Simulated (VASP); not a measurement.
# K (P-1) in VASP: single point with PBE

Aim: the single point of K with PBE.

All numbers are computed with VASP 6.6.1; they aren't measurements. Logs are shortened: lines on timing, memory, paths and dates and some standing lists are left out, and cuts for length are marked.

### 1 The cell of the first run

The typed cell holds 1 atom: a = 4.285 Å, b = 4.311 Å, c = 4.340 Å, α = 91.04°, β = 91.69°, γ = 88.23°.

### 2 Single point, PBE (the cell strained at random)

INCAR

```
ALGO     = Normal         # electronic algorithm
EDIFF    = 1E-7           # SCF threshold, eV
ENCUT    = 520            # plane-wave cutoff, eV
GGA      = PE             # functional
ISIF     = 2              # what is computed and relaxed
ISMEAR   = -1             # smearing method
LASPH    = T              # aspherical terms in the spheres
LCHARG   = F              # write CHGCAR
LREAL    = F              # projectors in reciprocal space
LWAVE    = F              # write WAVECAR
NBANDS   = 10             # bands
NELM     = 100            # most SCF steps
PREC     = Accurate       # precision mode
SIGMA    = 0.05           # smearing width, eV
```

KPOINTS

```
k-points
0
Gamma
  6 6 6
```

POSCAR

```
K
1.0
    4.2842340000      0.0662860000     -0.0631490000
    0.0662860000      4.3104980000     -0.0386330000
   -0.0631490000     -0.0386330000      4.3390380000
K
1
Direct
   -0.0048490000      0.0001300000      0.0026810000
```

Potentials or basis: VASP PAW PBE potentials, release 64 (K_sv).

On the command line:

```sh
$ cat potpaw_PBE.64/K_sv/POTCAR > POTCAR
$ mpirun -np 1 vasp_std > vasp.out
```

OUTCAR:

```text
EDIFF = 1E-7
   ENCUT = 520
   GGA = PE
   ISIF = 2
   ISMEAR = -1
   LASPH = T
   LREAL = F
   NELM = 100
   PREC = Accurate

 ion  position               nearest neighbor table
   1  0.995  0.000  0.003-

  LATTYP: Found a triclinic cell.
 ALAT       =     4.3111807374
 B/A-ratio  =     1.4060056914
 C/A-ratio  =     0.9939764403
 COS(alpha) =     0.0009639348
 COS(beta)  =     0.0309700126
 COS(gamma) =     0.6982874046

  Lattice vectors:

 A1 = (   0.0662860000,   4.3104980000,  -0.0386330000)
 A2 = (   0.0031370000,   4.2718650000,   4.3004050000)
 A3 = (   4.2842340000,   0.0662860000,  -0.0631490000)

Analysis of symmetry for initial positions (statically):
=====================================================================
 Subroutine PRICEL returns:
 Original cell was already a primitive cell.

 Routine SETGRP: Setting up the symmetry group for a
 triclinic supercell.

 Subroutine GETGRP returns: Found  2 space group operations
 (whereof  1 operations were pure point group operations)
 out of a pool of  2 trial point group operations.

The static configuration has the point symmetry C_1 .
 The point group associated with its full space group is S_2 .

Analysis of symmetry for dynamics (positions and initial velocities):
=====================================================================
 Subroutine PRICEL returns:
 Original cell was already a primitive cell.

 Routine SETGRP: Setting up the symmetry group for a
 triclinic supercell.

 Subroutine GETGRP returns: Found  2 space group operations
 (whereof  1 operations were pure point group operations)
 out of a pool of  2 trial point group operations.

The dynamic configuration has the point symmetry C_1 .
 The point group associated with its full space group is S_2 .

 Subroutine INISYM returns: Found  2 space group operations
 (whereof  1 operations are pure point group operations),
 and found     1 'primitive' translations

----------------------------------------------------------------------------------------

                                     Primitive cell

  volume of cell :      80.0875

  direct lattice vectors                    reciprocal lattice vectors
     4.284234000  0.066286000 -0.063149000     0.233518675 -0.003560829  0.003366854
     0.066286000  4.310498000 -0.038633000    -0.003560829  0.232064568  0.002014384
    -0.063149000 -0.038633000  4.339038000     0.003366854  0.002014384  0.230532767

  length of vectors
     4.285212083  4.311180737  4.339669466     0.233570090  0.232100626  0.230566151

  position of ions in fractional coordinates (direct lattice)
     0.995151000  0.000130000  0.002681000

  ion indices of the primitive-cell ions
   primitive index   ion index
                 1           1

----------------------------------------------------------------------------------------

 KPOINTS: k-points

Automatic generation of k-mesh.
 Grid dimensions read from file:
 generate k-points for:    6    6    6

 Generating k-lattice:

  Cartesian coordinates                     Fractional coordinates (reciprocal lattice)
     0.038919779 -0.000593472  0.000561142     0.166666667 -0.000000000  0.000000000
    -0.000593472  0.038677428  0.000335731     0.000000000  0.166666667  0.000000000
     0.000561142  0.000335731  0.038422128     0.000000000 -0.000000000  0.166666667

  Length of vectors
     0.038928348  0.038683438  0.038427692

  Shift w.r.t. Gamma in fractional coordinates (k-lattice)
     0.000000000  0.000000000  0.000000000

 Subroutine IBZKPT returns following result:
 ===========================================

 Found    112 irreducible k-points:

 Following reciprocal coordinates:
            Coordinates               Weight
  0.000000  0.000000  0.000000      1.000000
  0.166667  0.000000 -0.000000      2.000000
  0.333333  0.000000 -0.000000      2.000000
  0.500000  0.000000 -0.000000      1.000000
  0.000000  0.166667 -0.000000      2.000000
  0.166667  0.166667 -0.000000      2.000000
[... 16 lines left out ...]
  0.333333 -0.000000  0.166667      2.000000
  0.500000  0.000000  0.166667      2.000000
 [... further k-points ...]
   k-points           NKPTS =    112   k-points in BZ     NKDIM =    112   number of bands    NBANDS=     10
   number of dos      NEDOS =    301   number of ions     NIONS =      1
   total plane-waves  NPLWV =  32768
   dimension x,y,z NGX =    32 NGY =   32 NGZ =   32
   dimension x,y,z NGXF=    64 NGYF=   64 NGZF=   64
   ions per type =               1
   NGX,Y,Z   is equivalent  to a cutoff of  12.41, 12.34, 12.26 a.u.
   NGXF,Y,Z  is equivalent  to a cutoff of  24.83, 24.68, 24.52 a.u.
 SYSTEM =  unknown system
   PREC   = accura    normal or accurate (medium, high low for compatibility)
   ISTART =      0    job   : 0-new  1-cont  2-samecut
   ICHARG =      2    charge: 1-file 2-atom 10-const
   ISPIN  =      1    spin polarized calculation?
   LNONCOLLINEAR =      F non collinear calculations
   LSORBIT =      F    spin-orbit coupling
   LASPH  =      T    aspherical Exc in radial PAW
   ENCUT  =  520.0 eV  38.22 Ry    6.18 a.u.   7.97  8.02  8.07*2*pi/ulx,y,z
   NELM   =    100;   NELMIN=  2; NELMDL= -5     # of ELM steps
   EDIFF  = 0.1E-06   stopping-criterion for ELM
   LREAL  =      F    real-space projection
   EDIFFG = 0.1E-05   stopping-criterion for IOM
   NSW    =      0    number of steps for IOM
   IBRION =     -1    ionic relax: 0-MD 1-quasi-New 2-CG
   NFREE  =      0    steps in history (QN), initial steepest desc. (CG)
   ISIF   =      2    stress and relaxation
   ISYM   =      2    0-nonsym 1-usesym 2-fastsym
   POTIM  = 0.5000    time-step for ionic-motion
   TEBEG  =    0.0;   TEEND  =   0.0 temperature during run
   PSTRESS=    0.0 pullay stress
   NELECT =       9.0000    total number of electrons
   NUPDOWN=      -1.0000    fix difference up-down
   EMIN   =  10.00;   EMAX   =-10.00  energy-range for DOS
   EFERMI =   0.00;   METHOD = LEGACY
   ISMEAR =    -1;   SIGMA  =   0.05  broadening in eV -4-tet -1-fermi 0-gaus
   EFERMI_NEDOS =   21; number of points for ismear=-14 and -15
   IALGO  =     38    algorithm
   IMIX   =      4    mixing-type and parameters
     AMIX     =   0.40;   BMIX     =  1.00
     AMIX_MAG =   1.60;   BMIX_MAG =  1.00
  volume/ion in A,a.u.               =      80.09       540.46
  Fermi-wavevector in a.u.,A,eV,Ry     =   0.790013  1.492908  8.491671  0.624120
  Thomas-Fermi vector in A             =   1.895269
   LORBIT       =      0    0 simple, 1 ext, 2 COOP (PROOUT), +10 PAW based schemes
   GGA     = PE    functional components
   LHFCALC =     F    Hartree Fock is set to
   AEXX    =    0.0000 exact exchange contribution
   IVDW    =     0    specifies the selected vdW correction
   LEPSILON=     F    determine dielectric tensor
   LRPA    =     F    only Hartree local field effects (RPA)
 non-spin polarized calculation
  energy-cutoff  :      520.00
  volume of cell :       80.09
 maximum number of plane-waves:      2184
   NGX = 15   NGY = 17   NGZ = 17

 number of electron       9.0000001 magnetization

 Free energy of the ion-electron system (eV)
  ---------------------------------------------------
  ext. energy  EPLUGINS =         0.00000000
  ---------------------------------------------------
  free energy    TOTEN  =        -0.94039264 eV

  energy without entropy =       -0.93138716  energy(sigma->0) =       -0.93588990

 E-fermi :  -0.2038     XC(G=0):  -5.4401

 val. band max:       -0.2073710930   @ k =   0.3333   0.3333   0.1667
 cond. band min:      -0.1895504503   @ k =   0.1667  -0.3333   0.3333
 fundamental gap:      0.0178206428
 Fermi energy:        -0.2037700148

 k-point     1 :       0.0000    0.0000    0.0000
  band No.  band energies     occupation
      1     -32.6139      2.00000
      2     -16.0567      2.00000
      3     -16.0555      2.00000
      4     -16.0544      2.00000
      5      -2.3184      2.00000
      6       2.6091      0.00000
      7       2.6403      0.00000
      8       5.8346      0.00000
      9       5.8636      0.00000
     10       5.9388      0.00000

 k-point     2 :       0.1667    0.0000   -0.0000
  band No.  band energies     occupation
      1     -32.6128      2.00000
      2     -16.0766      2.00000
      3     -16.0548      2.00000
      4     -16.0537      2.00000
      5      -2.0599      2.00000
      6       2.3368      0.00000
      7       2.7392      0.00000
      8       5.0747      0.00000
      9       5.1270      0.00000
     10       5.4723      0.00000

 k-point     3 :       0.3333    0.0000   -0.0000
  band No.  band energies     occupation
      1     -32.6106      2.00000
      2     -16.1205      2.00000
      3     -16.0511      2.00000
      4     -16.0499      2.00000
      5      -1.3191      2.00000
      6       1.2052      0.00000
      7       3.0409      0.00000
      8       4.5176      0.00000
      9       4.5713      0.00000
     10       5.7498      0.00000

 k-point     4 :       0.5000    0.0000   -0.0000
  band No.  band energies     occupation
      1     -32.6095      2.00000
      2     -16.1423      2.00000
      3     -16.0492      2.00000
      4     -16.0480      2.00000
      5      -0.2837      1.66368
      6      -0.0654      0.11820
      7       3.2249      0.00000
      8       4.3217      0.00000
      9       4.3725      0.00000
     10       5.9909      0.00000
[... 222 lines left out ...]
 k-point    22 :       0.1667    0.0000    0.1667
  band No.  band energies     occupation
      1     -32.6119      2.00000
      2     -16.0751      2.00000
      3     -16.0742      2.00000
      4     -16.0520      2.00000
      5      -1.7985      2.00000
      6       2.3298      0.00000
      7       2.5571      0.00000
      8       4.3754      0.00000
      9       5.0266      0.00000
     10       5.5378      0.00000

 k-point    23 :       0.3333   -0.0000    0.1667
  band No.  band energies     occupation
      1     -32.6097      2.00000
      2     -16.1184      2.00000
      3     -16.0702      2.00000
      4     -16.0483      2.00000
      5      -1.0573      2.00000
      6       1.3482      0.00000
      7       2.7986      0.00000
      8       4.0153      0.00000
      9       4.6443      0.00000
     10       5.5018      0.00000

 k-point    24 :       0.5000    0.0000    0.1667
  band No.  band energies     occupation
      1     -32.6086      2.00000
      2     -16.1399      2.00000
      3     -16.0680      2.00000
      4     -16.0465      2.00000
      5      -0.0216      0.05100
      6       0.0903      0.00557
      7       3.2195      0.00000
      8       3.6527      0.00000
      9       4.4626      0.00000
     10       5.5716      0.00000

 [... further k-points ...]

------------------------ aborting loop because EDIFF is reached ----------------------------------------

  FORCE on cell =-STRESS in cart. coord.  units (eV):
  Direction    XX          YY          ZZ          XY          YZ          ZX
  --------------------------------------------------------------------------------------
  -------------------------------------------------------------------------------------
  Total        0.0070205     -0.0202765     -0.0487274      0.0399676     -0.0213314     -0.0375041
  in kB        0.1404465     -0.4056382     -0.9748081      0.7995648     -0.4267418     -0.7502819
  external PRESSURE =      -0.4133333 kB  Pullay stress =       0.0000000 kB

 VOLUME and BASIS-vectors are now :
 -----------------------------------------------------------------------------
  energy-cutoff  :      520.00
  volume of cell :       80.09
      direct lattice vectors                 reciprocal lattice vectors
     4.284234000  0.066286000 -0.063149000     0.233518675 -0.003560829  0.003366854
     0.066286000  4.310498000 -0.038633000    -0.003560829  0.232064568  0.002014384
    -0.063149000 -0.038633000  4.339038000     0.003366854  0.002014384  0.230532767

 POSITION                                       TOTAL-FORCE (eV/Angst)
 -----------------------------------------------------------------------------------
      4.26330      0.06642     -0.05121         0.000000      0.000000      0.000000
 -----------------------------------------------------------------------------------
    total drift:                                0.000009     -0.000003     -0.000001

  FREE ENERGIE OF THE ION-ELECTRON SYSTEM (eV)
  ---------------------------------------------------
  free  energy   TOTEN  =        -0.9403926442 eV

  energy  without entropy=       -0.9313871593  energy(sigma->0) =       -0.93588990
```

Wall time 48 s (1 thread of Intel Xeon 6975P-C, shared host); peak memory 0.22 GiB.

Results:

```yaml
Free_energy: -0.9404 eV
Pressure: 0.0 GPa
```

Stress tensor (GPa, compression positive):
```
 0.01  0.08 -0.08
 0.08 -0.04 -0.04
-0.08 -0.04 -0.10
```

Caveat: the cell differs from its parent crystal (the cell strained at random).
